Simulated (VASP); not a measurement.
# Be3B (Pm-3m) in VASP: single point with PBE

Aim: the single point of Be3B with PBE.

Program: VASP 6.6.1. These are calculated values, not measurements. Logs are shortened: lines on timing, memory, paths and dates and some standing lists are left out, and cuts for length are marked.

### 1 The cell of the first run

Symmetry: Pm-3m, No. 221, cubic system. The conventional cell has a = 3.057 Å, b = 3.057 Å, c = 3.057 Å, α = 90.00°, β = 90.00°, γ = 90.00°. Be (site symmetry 4/mmm) has 8 Be at 2.16 Å and 4 B at 2.16 Å within 2.9 Å. B (site symmetry m-3m) has 12 Be at 2.16 Å within 2.9 Å.

### 2 Single point, PBE

INCAR

```
PREC = Accurate ; ENCUT = 600
EDIFF = 1E-6 ; ISMEAR = 0
SIGMA = 0.1 ; LREAL = F
LASPH = T ; NELM = 120
ALGO = Normal ; ISIF = 2
LWAVE = F ; LCHARG = F
GGA = PE ; NBANDS = 12
GGA_COMPAT = F
```

KPOINTS

```
regular mesh
0
Gamma
  6 6 6
```

POSCAR

```
Be3B
1.0
    3.0567374990      0.0000000000      0.0000000000
    0.0000000000      3.0567374990      0.0000000000
    0.0000000000      0.0000000000      3.0567374990
Be B
3 1
Direct
    0.0000000000      0.5000000000      0.5000000000
    0.5000000000      0.0000000000      0.5000000000
    0.5000000000      0.5000000000      0.0000000000
    0.0000000000      0.0000000000      0.0000000000
```

Potentials or basis: VASP PAW PBE potentials, release 64 (Be, B).

Started as:

```console
$ cat potpaw_PBE.64/Be/POTCAR potpaw_PBE.64/B/POTCAR > POTCAR
$ mpirun -np 1 vasp_std > vasp.out
```

OUTCAR:

```text
PREC = Accurate
   ENCUT = 600
   EDIFF = 1E-6
   ISMEAR = 0
   LREAL = F
   LASPH = T
   NELM = 120
   ISIF = 2
   GGA = PE

 ion  position               nearest neighbor table
   1  0.000  0.500  0.500-   2 2.16   3 2.16   4 2.16   3 2.16   4 2.16   2 2.16   4 2.16   4 2.16
                             2 2.16   3 2.16   3 2.16   2 2.16
   2  0.500  0.000  0.500-   1 2.16   3 2.16   4 2.16   3 2.16   4 2.16   1 2.16   3 2.16   3 2.16
                             1 2.16   4 2.16   4 2.16   1 2.16
   3  0.500  0.500  0.000-   1 2.16   2 2.16   4 2.16   1 2.16   2 2.16   2 2.16   4 2.16   2 2.16
                             1 2.16   4 2.16   1 2.16   4 2.16
   4  0.000  0.000  0.000-   1 2.16   2 2.16   3 2.16   1 2.16   2 2.16   1 2.16   3 2.16   1 2.16
                             2 2.16   3 2.16   2 2.16   3 2.16

  LATTYP: Found a simple cubic cell.
 ALAT       =     3.0567374990

  Lattice vectors:

 A1 = (   3.0567374990,   0.0000000000,   0.0000000000)
 A2 = (   0.0000000000,   3.0567374990,   0.0000000000)
 A3 = (   0.0000000000,   0.0000000000,   3.0567374990)

Analysis of symmetry for initial positions (statically):
=====================================================================
 Subroutine PRICEL returns:
 Original cell was already a primitive cell.

 Routine SETGRP: Setting up the symmetry group for a
 simple cubic supercell.

 Subroutine GETGRP returns: Found 48 space group operations
 (whereof 48 operations were pure point group operations)
 out of a pool of 48 trial point group operations.

The static configuration has the point symmetry O_h .

Analysis of symmetry for dynamics (positions and initial velocities):
=====================================================================
 Subroutine PRICEL returns:
 Original cell was already a primitive cell.

 Routine SETGRP: Setting up the symmetry group for a
 simple cubic supercell.

 Subroutine GETGRP returns: Found 48 space group operations
 (whereof 48 operations were pure point group operations)
 out of a pool of 48 trial point group operations.

The dynamic configuration has the point symmetry O_h .

 Subroutine INISYM returns: Found 48 space group operations
 (whereof 48 operations are pure point group operations),
 and found     1 'primitive' translations

----------------------------------------------------------------------------------------

                                     Primitive cell

  volume of cell :      28.5611

  direct lattice vectors                    reciprocal lattice vectors
     3.056737499  0.000000000  0.000000000     0.327146181  0.000000000  0.000000000
     0.000000000  3.056737499  0.000000000     0.000000000  0.327146181  0.000000000
     0.000000000  0.000000000  3.056737499     0.000000000  0.000000000  0.327146181

  length of vectors
     3.056737499  3.056737499  3.056737499     0.327146181  0.327146181  0.327146181

  position of ions in fractional coordinates (direct lattice)
     0.000000000  0.500000000  0.500000000
     0.500000000  0.000000000  0.500000000
     0.500000000  0.500000000  0.000000000
     0.000000000  0.000000000  0.000000000

  ion indices of the primitive-cell ions
   primitive index   ion index
                 1           1
                 2           2
                 3           3
                 4           4

----------------------------------------------------------------------------------------

 KPOINTS: regular mesh

Automatic generation of k-mesh.
 Grid dimensions read from file:
 generate k-points for:    6    6    6

 Generating k-lattice:

  Cartesian coordinates                     Fractional coordinates (reciprocal lattice)
     0.054524364  0.000000000  0.000000000     0.166666667  0.000000000  0.000000000
     0.000000000  0.054524364  0.000000000     0.000000000  0.166666667  0.000000000
     0.000000000  0.000000000  0.054524364     0.000000000  0.000000000  0.166666667

  Length of vectors
     0.054524364  0.054524364  0.054524364

  Shift w.r.t. Gamma in fractional coordinates (k-lattice)
     0.000000000  0.000000000  0.000000000

 Subroutine IBZKPT returns following result:
 ===========================================

 Found     20 irreducible k-points:

 Following reciprocal coordinates:
            Coordinates               Weight
  0.000000  0.000000  0.000000      1.000000
  0.166667  0.000000  0.000000      6.000000
  0.333333  0.000000  0.000000      6.000000
  0.500000  0.000000  0.000000      3.000000
  0.166667  0.166667  0.000000     12.000000
  0.333333  0.166667  0.000000     24.000000
[... 12 lines left out ...]
  0.500000  0.500000  0.333333      6.000000
  0.500000  0.500000  0.500000      1.000000
   k-points           NKPTS =     20   k-points in BZ     NKDIM =     20   number of bands    NBANDS=     12
   number of dos      NEDOS =    301   number of ions     NIONS =      4
   total plane-waves  NPLWV =  13824
   dimension x,y,z NGX =    24 NGY =   24 NGZ =   24
   dimension x,y,z NGXF=    48 NGYF=   48 NGZF=   48
   ions per type =               3   1
   NGX,Y,Z   is equivalent  to a cutoff of  13.05, 13.05, 13.05 a.u.
   NGXF,Y,Z  is equivalent  to a cutoff of  26.11, 26.11, 26.11 a.u.
 SYSTEM =  unknown system
   PREC   = accura    normal or accurate (medium, high low for compatibility)
   ISTART =      0    job   : 0-new  1-cont  2-samecut
   ICHARG =      2    charge: 1-file 2-atom 10-const
   ISPIN  =      1    spin polarized calculation?
   LNONCOLLINEAR =      F non collinear calculations
   LSORBIT =      F    spin-orbit coupling
   LASPH  =      T    aspherical Exc in radial PAW
   ENCUT  =  600.0 eV  44.10 Ry    6.64 a.u.   6.11  6.11  6.11*2*pi/ulx,y,z
   NELM   =    120;   NELMIN=  2; NELMDL= -5     # of ELM steps
   EDIFF  = 0.1E-05   stopping-criterion for ELM
   LREAL  =      F    real-space projection
   EDIFFG = 0.1E-04   stopping-criterion for IOM
   NSW    =      0    number of steps for IOM
   IBRION =     -1    ionic relax: 0-MD 1-quasi-New 2-CG
   NFREE  =      0    steps in history (QN), initial steepest desc. (CG)
   ISIF   =      2    stress and relaxation
   ISYM   =      2    0-nonsym 1-usesym 2-fastsym
   POTIM  = 0.5000    time-step for ionic-motion
   TEBEG  =    0.0;   TEEND  =   0.0 temperature during run
   PSTRESS=    0.0 pullay stress
   NELECT =       9.0000    total number of electrons
   NUPDOWN=      -1.0000    fix difference up-down
   EMIN   =  10.00;   EMAX   =-10.00  energy-range for DOS
   EFERMI =   0.00;   METHOD = LEGACY
   ISMEAR =     0;   SIGMA  =   0.10  broadening in eV -4-tet -1-fermi 0-gaus
   EFERMI_NEDOS =   21; number of points for ismear=-14 and -15
   IALGO  =     38    algorithm
   IMIX   =      4    mixing-type and parameters
     AMIX     =   0.40;   BMIX     =  1.00
     AMIX_MAG =   1.60;   BMIX_MAG =  1.00
  volume/ion in A,a.u.               =       7.14        48.18
  Fermi-wavevector in a.u.,A,eV,Ry     =   1.114032  2.105215 16.885735  1.241066
  Thomas-Fermi vector in A             =   2.250623
   LORBIT       =      0    0 simple, 1 ext, 2 COOP (PROOUT), +10 PAW based schemes
   GGA     = PE    functional components
   LHFCALC =     F    Hartree Fock is set to
   AEXX    =    0.0000 exact exchange contribution
   IVDW    =     0    specifies the selected vdW correction
   LEPSILON=     F    determine dielectric tensor
   LRPA    =     F    only Hartree local field effects (RPA)
 non-spin polarized calculation
 Gauss-broadening in eV      SIGMA  =   0.10
  energy-cutoff  :      600.00
  volume of cell :       28.56
 maximum number of plane-waves:       976
   NGX = 13   NGY = 13   NGZ = 13

 number of electron       9.0000000 magnetization

 Free energy of the ion-electron system (eV)
  ---------------------------------------------------
  ext. energy  EPLUGINS =         0.00000000
  ---------------------------------------------------
  free energy    TOTEN  =       -17.04081532 eV

  energy without entropy =      -17.03306266  energy(sigma->0) =      -17.03693899

 E-fermi :   8.1051     XC(G=0): -11.2405

 val. band max:        7.8968263252   @ k =   0.3333   0.3333   0.0000
 cond. band min:       8.1484570653   @ k =   0.3333   0.1667   0.0000
 fundamental gap:      0.2516307401
 Fermi energy:         8.1051003671

 k-point     1 :       0.0000    0.0000    0.0000
  band No.  band energies     occupation
      1      -5.4044      2.00000
      2       4.6312      2.00000
      3       4.6312      2.00000
      4       4.6312      2.00000
      5       9.5575      0.00000
      6      12.5547      0.00000
      7      12.5547      0.00000
      8      16.1939      0.00000
      9      16.1939      0.00000
     10      16.1939      0.00000
     11      18.5647      0.00000
     12      18.5647      0.00000

 k-point     2 :       0.1667    0.0000    0.0000
  band No.  band energies     occupation
      1      -5.0806      2.00000
      2       2.8015      2.00000
      3       5.0501      2.00000
      4       5.0501      2.00000
      5      10.1383      0.00000
      6      12.2782      0.00000
      7      14.5145      0.00000
      8      14.6442      0.00000
      9      14.6442      0.00000
     10      15.9964      0.00000
     11      18.0610      0.00000
     12      18.0610      0.00000

 k-point     3 :       0.3333    0.0000    0.0000
  band No.  band energies     occupation
      1      -4.1276      2.00000
      2       0.0883      2.00000
      3       6.2823      2.00000
      4       6.2823      2.00000
      5      10.3402      0.00000
      6      11.4420      0.00000
      7      11.4420      0.00000
      8      11.8030      0.00000
      9      15.4208      0.00000
     10      18.9166      0.00000
     11      18.9166      0.00000
     12      19.3706      0.00000
[... 226 lines left out ...]
 k-point    19 :       0.5000    0.5000    0.3333
  band No.  band energies     occupation
      1       0.7361      2.00000
      2       1.5897      2.00000
      3       1.5897      2.00000
      4       2.0839      2.00000
      5       5.3417      2.00000
      6       9.3885      0.00000
      7       9.3885      0.00000
      8       9.4005      0.00000
      9      20.6409      0.00000
     10      21.6822      0.00000
     11      21.6822      0.00000
     12      24.3522      0.00000

 k-point    20 :       0.5000    0.5000    0.5000
  band No.  band energies     occupation
      1       1.8485      2.00000
      2       1.8485      2.00000
      3       1.8485      2.00000
      4       2.3641      2.00000
      5       3.5673      2.00000
      6       8.5336      0.00000
      7       8.5336      0.00000
      8       8.5336      0.00000
      9      22.1010      0.00000
     10      22.1010      0.00000
     11      22.1010      0.00000
     12      25.9488      0.00000

------------------------ aborting loop because EDIFF is reached ----------------------------------------

  FORCE on cell =-STRESS in cart. coord.  units (eV):
  Direction    XX          YY          ZZ          XY          YZ          ZX
  --------------------------------------------------------------------------------------
  -------------------------------------------------------------------------------------
  Total        0.3929851      0.3929851      0.3929851      0.0000000     -0.0000000      0.0000000
  in kB       22.0451062     22.0451062     22.0451062      0.0000000     -0.0000000      0.0000000
  external PRESSURE =      22.0451062 kB  Pullay stress =       0.0000000 kB

 VOLUME and BASIS-vectors are now :
 -----------------------------------------------------------------------------
  energy-cutoff  :      600.00
  volume of cell :       28.56
      direct lattice vectors                 reciprocal lattice vectors
     3.056737499  0.000000000  0.000000000     0.327146181  0.000000000  0.000000000
     0.000000000  3.056737499  0.000000000     0.000000000  0.327146181  0.000000000
     0.000000000  0.000000000  3.056737499     0.000000000  0.000000000  0.327146181

 POSITION                                       TOTAL-FORCE (eV/Angst)
 -----------------------------------------------------------------------------------
      0.00000      1.52837      1.52837         0.000000      0.000000      0.000000
      1.52837      0.00000      1.52837         0.000000      0.000000      0.000000
      1.52837      1.52837      0.00000         0.000000      0.000000      0.000000
      0.00000      0.00000      0.00000         0.000000      0.000000      0.000000
 -----------------------------------------------------------------------------------
    total drift:                               -0.000000      0.000000      0.000000

  FREE ENERGIE OF THE ION-ELECTRON SYSTEM (eV)
  ---------------------------------------------------
  free  energy   TOTEN  =       -17.0408153150 eV

  energy  without entropy=      -17.0330626622  energy(sigma->0) =      -17.03693899
```

Run time: 4.4 s. Hardware: 1 thread of Intel Xeon (Emerald Rapids), shared host; peak memory 0.13 GiB.

What came out:

- Free energy: -17.0408 eV
- Pressure: 2.2 GPa
- Band gap on the k mesh: zero (an odd number of electrons rules out a gap without spin polarisation)

Levels at points of the mesh, in eV from the Fermi level:
```csv
k point,band 1,band 2,band 3,band 4,band 5,band 6,band 7,band 8,band 9
"(0.00, 0.00, 0.00)",-13.51,-3.47,-3.47,-3.47,1.45,4.45,4.45,8.09,8.09
"(0.50, 0.00, 0.00)",-11.12,-9.77,-0.33,-0.33,1.09,1.09,2.26,3.49,7.13
"(0.50, 0.50, 0.00)",-8.74,-7.12,-7.12,-6.66,2.22,4.89,4.99,4.99,6.79
"(0.50, 0.50, 0.50)",-6.26,-6.26,-6.26,-5.74,-4.54,0.43,0.43,0.43,14.00
```

The gap in the log of VASP goes by the Fermi energy; the results here count the filled bands.